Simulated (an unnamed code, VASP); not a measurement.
## PtS2: VASP beside the unnamed code

```
CELL_PARAMETERS angstrom
3.54320 0.00000 0.00000
-1.77160 3.06850 0.00000
0.00000 0.00000 5.03880
ATOMIC_POSITIONS crystal
Pt 0.00000 0.00000 0.00000
S 0.66667 0.33333 0.77300
S 0.33333 0.66667 0.22700
```

Alike in both runs: functional PBEsol; k mesh 9 × 9 × 5; occupations fermi-dirac, width 0.05 eV; no spin polarisation; Hubbard terms Pt d U = 3.0 eV.

|  | VASP | unnamed code |
| --- | --- | --- |
| version | VASP 6.6.1 | unnamed code |
| potentials or method | VASP PAW PBE potentials, release 64 (Pt_sv_GW, S) | unnamed-code PAW |
| plane-wave cutoff (eV) | 570 | 420 |
| valence electrons in the cell | 30 | 30 |
| task | single point | projected density of states |

The unnamed code gave:

```
gap on the k mesh at the Fermi level (eV)                     : 0.91
least direct gap on the mesh (eV)                             : 0.99
pressure (GPa)                                                : 6.8
traceless stress, the component that is largest in VASP (GPa) : -0.47
rms of the force components (eV/Å)                            : 0.486
```

**Question.** Estimate VASP's values.

**Answer.** gap on the k mesh at the Fermi level (eV): 1.00; least direct gap on the mesh (eV): 1.07; pressure (GPa): 5.2; traceless stress, the component that is largest in VASP (GPa): 0.34; rms of the force components (eV/Å): 0.451.

VASP's potentials were made for PBE, not for PBEsol. The programs project onto different local orbitals, so the same U acts differently, and such runs can settle in different states. Atom by atom the forces differ by 0.035 eV/Å (rms over components).

Spin-orbit coupling is off throughout. Noted on the unnamed code's run: odd divisions of the mesh miss points on the zone boundary, where band edges often lie, so the gap on the mesh can be too wide.

How long it took:

- unnamed code: 5.6 s of wall time on 2 threads of an Arm Neoverse V2, started by `dft run input.yaml --threads 2 --pin off --max-ram 5632MiB --backend cpu --events-out ev --progress --plain --runs-dir out`.

Each run was timed once on a host shared with other jobs, which can slow it. A time includes anything else that the run computed. The unnamed code was a development build. These times show the scale of the cost.
